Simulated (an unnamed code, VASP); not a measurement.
**Mo: VASP beside the unnamed code**

```
Mo
1.0
     0.00000    1.93440    2.17620
     1.93440    0.00000    2.17620
     1.93440    1.93440    0.00000
Mo
1
Direct
  0.00000 0.00000 0.00000
```

Change from the starting cell: strain -0.040 along x and y, +0.080 along z, atoms carried along.

Alike in both runs: task single point; functional PBE; k mesh 20 × 20 × 20; occupations gaussian, width 0.15 eV; no spin polarisation.

|  | VASP | unnamed code |
| --- | --- | --- |
| version | VASP 6.6.1 | unnamed code |
| potentials or method | VASP PAW PBE potentials, release 64 (Mo_sv) | scalar-relativistic, plane waves, PAW |
| plane-wave cutoff (eV) | 520 | 420 |
| valence electrons in the cell | 14 | 14 |

The unnamed code gave:

| Property | Result |
| --- | --- |
| gap on the k mesh at the Fermi level (eV) | none |
| pressure (GPa) | -3.2 |
| traceless stress, the component that is largest in VASP (GPa) | 5.92 |

**Question.** Estimate VASP's values.

**Answer.** gap on the k mesh at the Fermi level (eV): none; pressure (GPa): -2.8; traceless stress, the component that is largest in VASP (GPa): 5.88.

A gap of «none» marks a metal or a gap that the smearing closes. The functional is the same, so the differences come from potentials, cutoffs and numerics.

Cost of the runs:

- unnamed code: 2.6 s of wall time on 1 thread (processor not recorded), started by `dft run input.yaml --threads 1 --pin off --max-ram 1228MiB --backend cpu --events-out ev --progress --plain --runs-dir out`.

Each run was timed once on a shared host, so it is rough. A run may also have computed things that aren't shown. The unnamed code was a development build.
